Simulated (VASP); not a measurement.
# Sb7S (R3m) in VASP: single point with PBE

Aim: the single point of Sb7S with PBE.

Program: VASP 6.6.1. These are calculated values, not measurements. Logs are shortened: lines on timing, memory, paths and dates and some standing lists are left out, and cuts for length are marked.

### 1 The cell of the first run

It takes space group R3m (No. 160, trigonal). Conventional cell: a = 7.178 Å, b = 7.178 Å, c = 20.311 Å, α = 90.00°, β = 90.00°, γ = 120.00°. Sb (site symmetry m) has 5 Sb at 2.94 to 3.40 Å and 1 S at 3.24 Å within 3.9 Å. Sb (site symmetry m) has 1 S at 2.65 Å and 4 Sb at 2.96 to 3.40 Å within 3.5 Å. Sb (site symmetry 3m) has 9 Sb at 2.95 to 4.00 Å and 3 S at 4.15 Å within 4.2 Å. Within 3.5 Å of S (site symmetry 3m) lie 6 Sb at 2.65 to 3.24 Å.

The cell was generated, and may not be a known phase.

### 2 Single point, PBE

The input, INCAR:

```
SYSTEM = Sb7S
PREC = Accurate ; ENCUT = 500
EDIFF = 1E-6 ; ISMEAR = 0
SIGMA = 0.2 ; LREAL = .False.
LASPH = .True. ; NELM = 120
ALGO = Normal ; ISIF = 2
LWAVE = .False. ; LCHARG = .False.
GGA = PE ; NBANDS = 30
GGA_COMPAT = .False.
```

The input, KPOINTS:

```
Automatic mesh
0
Gamma
  3 3 3
  0 0 0
```

The input, POSCAR:

```
Sb7S
1.0
    3.5888023276      2.0719959899      6.7704654220
   -3.5888023276      2.0719959899      6.7704654220
    0.0000000000     -4.1439919798      6.7704654220
Sb S
7 1
Direct
    0.1458276763      0.7365369567      0.1458276763
    0.1458276763      0.1458276763      0.7365369567
    0.7365369567      0.1458276763      0.1458276763
    0.6843335799      0.2713551473      0.6843335799
    0.6843335799      0.6843335799      0.2713551473
    0.2713551473      0.6843335799      0.6843335799
    0.1279735184      0.1279735184      0.1279735184
    0.4469301850      0.4469301850      0.4469301850
```

Potentials or basis: VASP PAW PBE potentials, release 64 (Sb, S).

Started as:

```console
> cat potpaw_PBE.64/Sb/POTCAR potpaw_PBE.64/S/POTCAR > POTCAR
> mpirun -np 1 vasp_std > vasp.out
```

OUTCAR:

```text
SYSTEM = Sb7S
   PREC = Accurate
   ENCUT = 500
   EDIFF = 1E-6
   ISMEAR = 0
   LREAL = .False.
   LASPH = .True.
   NELM = 120
   ISIF = 2
   GGA = PE

 ion  position               nearest neighbor table
   1  0.146  0.737  0.146-   2 2.94   3 2.94   7 2.95   8 3.24   6 3.40   5 3.40
   2  0.146  0.146  0.737-   1 2.94   3 2.94   7 2.95   8 3.24   4 3.40   6 3.40
   3  0.737  0.146  0.146-   2 2.94   1 2.94   7 2.95   8 3.24   4 3.40   5 3.40
   4  0.684  0.271  0.684-   8 2.65   5 2.96   6 2.96   3 3.40   2 3.40
   5  0.684  0.684  0.271-   8 2.65   6 2.96   4 2.96   3 3.40   1 3.40
   6  0.271  0.684  0.684-   8 2.65   5 2.96   4 2.96   1 3.40   2 3.40
   7  0.128  0.128  0.128-   2 2.95   1 2.95   3 2.95
   8  0.447  0.447  0.447-   5 2.65   4 2.65   6 2.65   2 3.24   3 3.24   1 3.24

  LATTYP: Found a trigonal (rhomboedric) cell.
 ALAT       =     7.9380017359
 COS(alpha) =     0.5912039485

  Lattice vectors:

 A1 = (   3.5888023276,   2.0719959899,   6.7704654220)
 A2 = (  -3.5888023276,   2.0719959899,   6.7704654220)
 A3 = (   0.0000000000,  -4.1439919798,   6.7704654220)

Analysis of symmetry for initial positions (statically):
=====================================================================
 Subroutine PRICEL returns:
 Original cell was already a primitive cell.

 Routine SETGRP: Setting up the symmetry group for a
 trigonal (rhombohedral) supercell.

 Subroutine GETGRP returns: Found  6 space group operations
 (whereof  6 operations were pure point group operations)
 out of a pool of 12 trial point group operations.

The static configuration has the point symmetry C_3v.

Analysis of symmetry for dynamics (positions and initial velocities):
=====================================================================
 Subroutine PRICEL returns:
 Original cell was already a primitive cell.

 Routine SETGRP: Setting up the symmetry group for a
 trigonal (rhombohedral) supercell.

 Subroutine GETGRP returns: Found  6 space group operations
 (whereof  6 operations were pure point group operations)
 out of a pool of 12 trial point group operations.

The dynamic configuration has the point symmetry C_3v.

 Subroutine INISYM returns: Found  6 space group operations
 (whereof  6 operations are pure point group operations),
 and found     1 'primitive' translations

----------------------------------------------------------------------------------------

                                     Primitive cell

  volume of cell :     302.0704

  direct lattice vectors                    reciprocal lattice vectors
     3.588802328  2.071995990  6.770465422     0.139322246  0.080437736  0.049233444
    -3.588802328  2.071995990  6.770465422    -0.139322246  0.080437736  0.049233444
     0.000000000 -4.143991980  6.770465422     0.000000000 -0.160875472  0.049233444

  length of vectors
     7.938001736  7.938001736  7.938001736     0.168240452  0.168240452  0.168240452

  position of ions in fractional coordinates (direct lattice)
     0.145827676  0.736536957  0.145827676
     0.145827676  0.145827676  0.736536957
     0.736536957  0.145827676  0.145827676
     0.684333580  0.271355147  0.684333580
     0.684333580  0.684333580  0.271355147
     0.271355147  0.684333580  0.684333580
     0.127973518  0.127973518  0.127973518
     0.446930185  0.446930185  0.446930185

  ion indices of the primitive-cell ions
   primitive index   ion index
                 1           1
                 2           2
                 3           3
                 4           4
                 5           5
                 6           6
                 7           7
                 8           8

----------------------------------------------------------------------------------------

 KPOINTS: Automatic mesh

Automatic generation of k-mesh.
 Grid dimensions read from file:
 generate k-points for:    3    3    3

 Generating k-lattice:

  Cartesian coordinates                     Fractional coordinates (reciprocal lattice)
     0.046440749  0.026812579  0.016411148     0.333333333 -0.000000000  0.000000000
    -0.046440749  0.026812579  0.016411148    -0.000000000  0.333333333  0.000000000
     0.000000000 -0.053625157  0.016411148     0.000000000  0.000000000  0.333333333

  Length of vectors
     0.056080151  0.056080151  0.056080151

  Shift w.r.t. Gamma in fractional coordinates (k-lattice)
     0.000000000  0.000000000  0.000000000

 Subroutine IBZKPT returns following result:
 ===========================================

 Found      6 irreducible k-points:

 Following reciprocal coordinates:
            Coordinates               Weight
  0.000000  0.000000  0.000000      1.000000
  0.333333 -0.000000  0.000000      6.000000
  0.333333  0.333333  0.000000      6.000000
 -0.333333  0.333333  0.000000      6.000000
  0.333333  0.333333  0.333333      2.000000
 -0.333333  0.333333  0.333333      6.000000
   k-points           NKPTS =      6   k-points in BZ     NKDIM =      6   number of bands    NBANDS=     30
   number of dos      NEDOS =    301   number of ions     NIONS =      8
   total plane-waves  NPLWV = 216000
   dimension x,y,z NGX =    60 NGY =   60 NGZ =   60
   dimension x,y,z NGXF=   120 NGYF=  120 NGZF=  120
   ions per type =               7   1
   NGX,Y,Z   is equivalent  to a cutoff of  12.57, 12.57, 12.57 a.u.
   NGXF,Y,Z  is equivalent  to a cutoff of  25.13, 25.13, 25.13 a.u.
 SYSTEM =  Sb7S
   PREC   = accura    normal or accurate (medium, high low for compatibility)
   ISTART =      0    job   : 0-new  1-cont  2-samecut
   ICHARG =      2    charge: 1-file 2-atom 10-const
   ISPIN  =      1    spin polarized calculation?
   LNONCOLLINEAR =      F non collinear calculations
   LSORBIT =      F    spin-orbit coupling
   LASPH  =      T    aspherical Exc in radial PAW
   ENCUT  =  500.0 eV  36.75 Ry    6.06 a.u.  14.47 14.47 14.47*2*pi/ulx,y,z
   NELM   =    120;   NELMIN=  2; NELMDL= -5     # of ELM steps
   EDIFF  = 0.1E-05   stopping-criterion for ELM
   LREAL  =      F    real-space projection
   EDIFFG = 0.1E-04   stopping-criterion for IOM
   NSW    =      0    number of steps for IOM
   IBRION =     -1    ionic relax: 0-MD 1-quasi-New 2-CG
   NFREE  =      0    steps in history (QN), initial steepest desc. (CG)
   ISIF   =      2    stress and relaxation
   ISYM   =      2    0-nonsym 1-usesym 2-fastsym
   POTIM  = 0.5000    time-step for ionic-motion
   TEBEG  =    0.0;   TEEND  =   0.0 temperature during run
   PSTRESS=    0.0 pullay stress
   NELECT =      41.0000    total number of electrons
   NUPDOWN=      -1.0000    fix difference up-down
   EMIN   =  10.00;   EMAX   =-10.00  energy-range for DOS
   EFERMI =   0.00;   METHOD = LEGACY
   ISMEAR =     0;   SIGMA  =   0.20  broadening in eV -4-tet -1-fermi 0-gaus
   EFERMI_NEDOS =   21; number of points for ismear=-14 and -15
   IALGO  =     38    algorithm
   IMIX   =      4    mixing-type and parameters
     AMIX     =   0.40;   BMIX     =  1.00
     AMIX_MAG =   1.60;   BMIX_MAG =  1.00
  volume/ion in A,a.u.               =      37.76       254.81
  Fermi-wavevector in a.u.,A,eV,Ry     =   0.841331  1.589884  9.630711  0.707837
  Thomas-Fermi vector in A             =   1.955858
   LORBIT       =      0    0 simple, 1 ext, 2 COOP (PROOUT), +10 PAW based schemes
   GGA     = PE    functional components
   LHFCALC =     F    Hartree Fock is set to
   AEXX    =    0.0000 exact exchange contribution
   IVDW    =     0    specifies the selected vdW correction
   LEPSILON=     F    determine dielectric tensor
   LRPA    =     F    only Hartree local field effects (RPA)
 non-spin polarized calculation
 Gauss-broadening in eV      SIGMA  =   0.20
  energy-cutoff  :      500.00
  volume of cell :      302.07
 maximum number of plane-waves:      7689
 NGX is ok and might be reduce to    60

 number of electron      40.9999998 magnetization

 Free energy of the ion-electron system (eV)
  ---------------------------------------------------
  ext. energy  EPLUGINS =         0.00000000
  ---------------------------------------------------
  free energy    TOTEN  =       -31.00923091 eV

  energy without entropy =      -30.94790904  energy(sigma->0) =      -30.97856998

 E-fermi :   4.6338     XC(G=0):  -8.1386

 val. band max:        4.5357597804   @ k =  -0.3333   0.3333   0.3333
 cond. band min:       4.6630065232   @ k =   0.3333   0.3333   0.0000
 fundamental gap:      0.1272467428
 Fermi energy:         4.6337962802

 k-point     1 :       0.0000    0.0000    0.0000
  band No.  band energies     occupation
      1      -9.5563      2.00000
      2      -7.4739      2.00000
      3      -5.7296      2.00000
      4      -4.4741      2.00000
      5      -4.4741      2.00000
      6      -4.0525      2.00000
[... 22 lines left out ...]
     29       7.2520      0.00000
     30       7.6697      0.00000

 k-point     2 :       0.3333   -0.0000    0.0000
  band No.  band energies     occupation
      1      -9.5190      2.00000
      2      -7.5258      2.00000
      3      -5.6796      2.00000
      4      -4.4996      2.00000
      5      -4.4321      2.00000
      6      -4.1755      2.00000
[... 22 lines left out ...]
     29       7.1220      0.00000
     30       7.3551      0.00000

 k-point     3 :       0.3333    0.3333    0.0000
  band No.  band energies     occupation
      1      -9.5133      2.00000
      2      -7.5030      2.00000
      3      -5.7938      2.00000
      4      -4.7465      2.00000
      5      -4.5959      2.00000
      6      -3.9759      2.00000
[... 22 lines left out ...]
     29       7.0466      0.00000
     30       7.4437      0.00000

 k-point     4 :      -0.3333    0.3333    0.0000
  band No.  band energies     occupation
      1      -9.4995      2.00000
      2      -7.5127      2.00000
      3      -5.7672      2.00000
      4      -4.8019      2.00000
      5      -4.5798      2.00000
      6      -3.9815      2.00000
[... 22 lines left out ...]
     29       6.8993      0.00000
     30       7.2946      0.00000

 k-point     5 :       0.3333    0.3333    0.3333
  band No.  band energies     occupation
      1      -9.5242      2.00000
      2      -7.5715      2.00000
      3      -5.7629      2.00000
      4      -4.3709      2.00000
      5      -4.3709      2.00000
      6      -3.8427      2.00000
[... 22 lines left out ...]
     29       7.2834      0.00000
     30       7.3745      0.00000

 k-point     6 :      -0.3333    0.3333    0.3333
  band No.  band energies     occupation
      1      -9.5021      2.00000
      2      -7.5361      2.00000
      3      -5.8167      2.00000
      4      -4.7347      2.00000
      5      -4.4870      2.00000
      6      -3.9823      2.00000
[... 22 lines left out ...]
     29       6.9927      0.00000
     30       7.3934      0.00000

------------------------ aborting loop because EDIFF is reached ----------------------------------------

  FORCE on cell =-STRESS in cart. coord.  units (eV):
  Direction    XX          YY          ZZ          XY          YZ          ZX
  --------------------------------------------------------------------------------------
  -------------------------------------------------------------------------------------
  Total       -0.1678917     -0.1678917     -0.0566308      0.0000000      0.0000000     -0.0000000
  in kB       -0.8904955     -0.8904955     -0.3003687      0.0000000      0.0000000     -0.0000000
  external PRESSURE =      -0.6937865 kB  Pullay stress =       0.0000000 kB

 VOLUME and BASIS-vectors are now :
 -----------------------------------------------------------------------------
  energy-cutoff  :      500.00
  volume of cell :      302.07
      direct lattice vectors                 reciprocal lattice vectors
     3.588802328  2.071995990  6.770465422     0.139322246  0.080437736  0.049233444
    -3.588802328  2.071995990  6.770465422    -0.139322246  0.080437736  0.049233444
     0.000000000 -4.143991980  6.770465422     0.000000000 -0.160875472  0.049233444

 POSITION                                       TOTAL-FORCE (eV/Angst)
 -----------------------------------------------------------------------------------
     -2.11994      1.22395      6.96134         0.006345     -0.003663     -0.014368
      0.00000     -2.44789      6.96134        -0.000000      0.007326     -0.014368
      2.11994      1.22395      6.96134        -0.006345     -0.003663     -0.014368
      1.48210     -0.85569     11.10371        -0.000488      0.000282     -0.032597
      0.00000      1.71138     11.10371        -0.000000     -0.000563     -0.032597
     -1.48210     -0.85569     11.10371         0.000488      0.000282     -0.032597
      0.00000      0.00000      2.59932        -0.000000      0.000000      0.063111
      0.00000      0.00000      9.07778        -0.000000      0.000000      0.077785
 -----------------------------------------------------------------------------------
    total drift:                               -0.000000      0.000000      0.001109

  FREE ENERGIE OF THE ION-ELECTRON SYSTEM (eV)
  ---------------------------------------------------
  free  energy   TOTEN  =       -31.0092309109 eV

  energy  without entropy=      -30.9479090397  energy(sigma->0) =      -30.97856998
```

It took 1.9 min on 1 thread of Intel Xeon 8481C, shared host; peak memory 0.5 GiB.

What came out:

```
Free energy            : -31.0092 eV
Pressure               : -0.1 GPa
Largest force          : 0.078 eV/Å
Band gap on the k mesh : zero (an odd number of electrons rules out a gap without spin polarisation)
```

Forces in eV/Å, atoms in the order of the input:
```
Sb   0.006 -0.004 -0.014
Sb   0.000  0.007 -0.014
Sb  -0.006 -0.004 -0.014
Sb   0.000  0.000 -0.033
Sb   0.000 -0.001 -0.033
Sb   0.000  0.000 -0.033
Sb   0.000  0.000  0.063
S    0.000  0.000  0.078
```

Caveat: spin-orbit coupling is left out, which moves the levels of the heavy elements; an odd number of electrons without spin polarisation forces a metal; a magnetic or distorted state may lie lower.

The gap in the log of VASP goes by the Fermi energy; the results here count the filled bands.